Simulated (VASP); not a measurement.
# ErC3 (P6_3/mmc) in VASP: single point with PBE

Aim: the single point of ErC3 with PBE.

Everything below comes from runs of VASP 6.6.1. Logs are shortened: lines on timing, memory, paths and dates and some standing lists are left out, and cuts for length are marked.

### 1 The cell of the first run

The structure is hexagonal, space group P6_3/mmc (No. 194). Conventional cell: a = 4.466 Å, b = 4.466 Å, c = 6.197 Å, α = 90.00°, β = 90.00°, γ = 120.00°. Er (site symmetry -6m2) has 11 C at 2.45 to 2.66 Å within 3.2 Å. C (site symmetry 3m) has 1 C at 1.29 Å within 1.7 Å. Within 3.4 Å of C (site symmetry -6m2) lie 3 Er at 2.58 Å and 8 C at 2.66 to 3.10 Å.

The cell was built from a structure type or drawn by symmetry, and may not be a known phase.

### 2 Single point, PBE

Contents of INCAR:

```
PREC     = Accurate       # precision mode
ENCUT    = 600            # plane-wave cutoff, eV
EDIFF    = 1E-6           # SCF threshold, eV
ISMEAR   = 0              # smearing method
SIGMA    = 0.2            # smearing width, eV
LREAL    = False          # projectors in reciprocal space
LASPH    = True           # aspherical terms in the spheres
NELM     = 200            # most SCF steps
ALGO     = Normal         # electronic algorithm
ISIF     = 2              # what is computed and relaxed
LWAVE    = False          # write WAVECAR
LCHARG   = True           # write CHGCAR
GGA      = PE             # functional
LELF     = True           # ELF
LVHAR    = True         
NBANDS   = 31             # bands
GGA_COMPAT= False        
LMAXMIX  = 6              # l up to which the mixer works
```

Contents of KPOINTS:

```
regular mesh
0
Gamma
  4 4 2
```

Contents of POSCAR:

```
ErC3
1.0
    4.4661344794     -0.0000000029      0.0000000000
   -2.2330672372      3.8677859173      0.0000000000
    0.0000000000      0.0000000000      6.1970436587
Er C
2 6
Direct
    0.6666666667      0.3333333333      0.7500000000
    0.3333333333      0.6666666667      0.2500000000
    0.3333333333      0.6666666667      0.8543226250
    0.6666666667      0.3333333333      0.3543226250
    0.0000000000      0.0000000000      0.2500000000
    0.0000000000      0.0000000000      0.7500000000
    0.3333333333      0.6666666667      0.6456773750
    0.6666666667      0.3333333333      0.1456773750
```

Potentials or basis: VASP PAW PBE potentials, release 64 (Er_3, C), 4f in core.

Started as:

```sh
cat potpaw_PBE.64/Er_3/POTCAR potpaw_PBE.64/C/POTCAR > POTCAR
mpirun -np 1 vasp_std > vasp.out
```

OUTCAR:

```text
PREC = Accurate
   ENCUT = 600
   EDIFF = 1E-6
   ISMEAR = 0
   LREAL = False
   LASPH = True
   NELM = 200
   ISIF = 2
   GGA = PE

 ion  position               nearest neighbor table
   1  0.667  0.333  0.750-   4 2.45   8 2.45   6 2.58   6 2.58   6 2.58   7 2.66   3 2.66   7 2.66
                             3 2.66   3 2.66   7 2.66
   2  0.333  0.667  0.250-   3 2.45   7 2.45   5 2.58   5 2.58   5 2.58   4 2.66   8 2.66   4 2.66
                             8 2.66   8 2.66   4 2.66
   3  0.333  0.667  0.854-   7 1.29   2 2.45   1 2.66   1 2.66   1 2.66
   4  0.667  0.333  0.354-   8 1.29   1 2.45   2 2.66   2 2.66   2 2.66
   5  0.000  0.000  0.250-   2 2.58   2 2.58   2 2.58
   6  0.000  0.000  0.750-   1 2.58   1 2.58   1 2.58
   7  0.333  0.667  0.646-   3 1.29   2 2.45   1 2.66   1 2.66   1 2.66
   8  0.667  0.333  0.146-   4 1.29   1 2.45   2 2.66   2 2.66   2 2.66

  LATTYP: Found a hexagonal cell.
 ALAT       =     4.4661344794
 C/A-ratio  =     1.3875631572

  Lattice vectors:

 A1 = (   4.4661344794,  -0.0000000029,   0.0000000000)
 A2 = (  -2.2330672372,   3.8677859173,   0.0000000000)
 A3 = (   0.0000000000,   0.0000000000,   6.1970436587)

Analysis of symmetry for initial positions (statically):
=====================================================================
 Subroutine PRICEL returns:
 Original cell was already a primitive cell.

 Routine SETGRP: Setting up the symmetry group for a
 hexagonal supercell.

 Subroutine GETGRP returns: Found 24 space group operations
 (whereof 12 operations were pure point group operations)
 out of a pool of 24 trial point group operations.

The static configuration has the point symmetry D_3d.
 The point group associated with its full space group is D_6h.

Analysis of symmetry for dynamics (positions and initial velocities):
=====================================================================
 Subroutine PRICEL returns:
 Original cell was already a primitive cell.

 Routine SETGRP: Setting up the symmetry group for a
 hexagonal supercell.

 Subroutine GETGRP returns: Found 24 space group operations
 (whereof 12 operations were pure point group operations)
 out of a pool of 24 trial point group operations.

The dynamic configuration has the point symmetry D_3d.
 The point group associated with its full space group is D_6h.

[... 96 lines left out ...]
   NSW    =      0    number of steps for IOM
   IBRION =     -1    ionic relax: 0-MD 1-quasi-New 2-CG
   NFREE  =      0    steps in history (QN), initial steepest desc. (CG)
   ISIF   =      2    stress and relaxation
   ISYM   =      2    0-nonsym 1-usesym 2-fastsym
   POTIM  = 0.5000    time-step for ionic-motion
   TEBEG  =    0.0;   TEEND  =   0.0 temperature during run
   PSTRESS=    0.0 pullay stress
   NELECT =      42.0000    total number of electrons
   NUPDOWN=      -1.0000    fix difference up-down
   EMIN   =  10.00;   EMAX   =-10.00  energy-range for DOS
   EFERMI =   0.00;   METHOD = LEGACY
   ISMEAR =     0;   SIGMA  =   0.20  broadening in eV -4-tet -1-fermi 0-gaus
   EFERMI_NEDOS =   21; number of points for ismear=-14 and -15
   IALGO  =     38    algorithm
   IMIX   =      4    mixing-type and parameters
     AMIX     =   0.40;   BMIX     =  1.00
     AMIX_MAG =   1.60;   BMIX_MAG =  1.00
  volume/ion in A,a.u.               =      13.38        90.30
  Fermi-wavevector in a.u.,A,eV,Ry     =   1.198482  2.264803 19.542866  1.436360
  Thomas-Fermi vector in A             =   2.334370
   LORBIT       =      0    0 simple, 1 ext, 2 COOP (PROOUT), +10 PAW based schemes
   GGA     = PE    functional components
   LHFCALC =     F    Hartree Fock is set to
   AEXX    =    0.0000 exact exchange contribution
   IVDW    =     0    specifies the selected vdW correction
   LEPSILON=     F    determine dielectric tensor
   LRPA    =     F    only Hartree local field effects (RPA)
 non-spin polarized calculation
 Gauss-broadening in eV      SIGMA  =   0.20
  energy-cutoff  :      600.00
  volume of cell :      107.05
 maximum number of plane-waves:      3586
 NGX is ok and might be reduce to    36
   NGX = 17   NGY = 17   NGZ = 25

 number of electron      41.9999999 magnetization

 Free energy of the ion-electron system (eV)
  ---------------------------------------------------
  ext. energy  EPLUGINS =         0.00000000
  ---------------------------------------------------
  free energy    TOTEN  =       -52.43526833 eV

  energy without entropy =      -52.28735753  energy(sigma->0) =      -52.36131293

 E-fermi :   3.2825     XC(G=0): -10.7039

 val. band max:        3.2823905756   @ k =   0.5000  -0.0000   0.5000
 cond. band min:       3.4105369207   @ k =   0.2500  -0.0000   0.5000
 fundamental gap:      0.1281463451
 Fermi energy:         3.2824784251

 k-point     1 :       0.0000    0.0000    0.0000
  band No.  band energies     occupation
      1     -20.4312      2.00000
      2     -20.4312      2.00000
      3     -20.4303      2.00000
      4     -20.3900      2.00000
      5     -20.3900      2.00000
      6     -20.2442      2.00000
[... 261 lines left out ...]
     30       8.8663      0.00000
     31       9.4737      0.00000

------------------------ aborting loop because EDIFF is reached ----------------------------------------

  FORCE on cell =-STRESS in cart. coord.  units (eV):
  Direction    XX          YY          ZZ          XY          YZ          ZX
  --------------------------------------------------------------------------------------
  -------------------------------------------------------------------------------------
  Total        0.2672492      0.2672492      0.1155987     -0.0000000      0.0000000      0.0000000
  in kB        3.9998912      3.9998912      1.7301539     -0.0000000      0.0000000      0.0000000
  external PRESSURE =       3.2433121 kB  Pullay stress =       0.0000000 kB

 VOLUME and BASIS-vectors are now :
 -----------------------------------------------------------------------------
  energy-cutoff  :      600.00
  volume of cell :      107.05
      direct lattice vectors                 reciprocal lattice vectors
     4.466134479 -0.000000003  0.000000000     0.223907275  0.129272925  0.000000000
    -2.233067237  3.867785917  0.000000000     0.000000000  0.258545851  0.000000000
     0.000000000  0.000000000  6.197043659     0.000000000  0.000000000  0.161367267

 POSITION                                       TOTAL-FORCE (eV/Angst)
 -----------------------------------------------------------------------------------
      2.23307      1.28926      4.64778        -0.000000     -0.000000      0.000000
      0.00000      2.57852      1.54926         0.000000     -0.000000      0.000000
      0.00000      2.57852      5.29427         0.000000     -0.000000      0.074175
      2.23307      1.28926      2.19575        -0.000000      0.000000      0.074175
      0.00000      0.00000      1.54926         0.000000     -0.000000      0.000000
      0.00000      0.00000      4.64778        -0.000000      0.000000      0.000000
      0.00000      2.57852      4.00129        -0.000000     -0.000000     -0.074175
      2.23307      1.28926      0.90277        -0.000000      0.000000     -0.074175
 -----------------------------------------------------------------------------------
    total drift:                                0.000000     -0.000000      0.000000

  FREE ENERGIE OF THE ION-ELECTRON SYSTEM (eV)
  ---------------------------------------------------
  free  energy   TOTEN  =       -52.4352683322 eV

  energy  without entropy=      -52.2873575305  energy(sigma->0) =      -52.36131293
```

Run time: 33 s. Hardware: 1 thread of AMD EPYC 9R45 (Zen 5), shared host; peak memory 0.21 GiB.

What came out:

```yaml
Free_energy: -52.4353 eV
Pressure: 0.3 GPa
Largest_force: 0.074 eV/Å
Band_gap_on_the_k_mesh: zero (bands 21 and 22 overlap by 0.60 eV)
```

Forces on the atoms (eV/Å):
```
Er   0.000  0.000  0.000
Er   0.000  0.000  0.000
C    0.000  0.000  0.074
C    0.000  0.000  0.074
C    0.000  0.000  0.000
C    0.000  0.000  0.000
C    0.000  0.000 -0.074
C    0.000  0.000 -0.074
```

Stress tensor (GPa, compression positive):
```
0.40 0.00 0.00
0.00 0.40 0.00
0.00 0.00 0.17
```

Caveat: the k points lie up to 0.51 Å⁻¹ apart, too coarse for converged energies and pressures of a metal; spin-orbit coupling is left out, which moves the levels of the heavy elements; the 4f electrons are frozen in the core, so they carry no moment and show no levels.
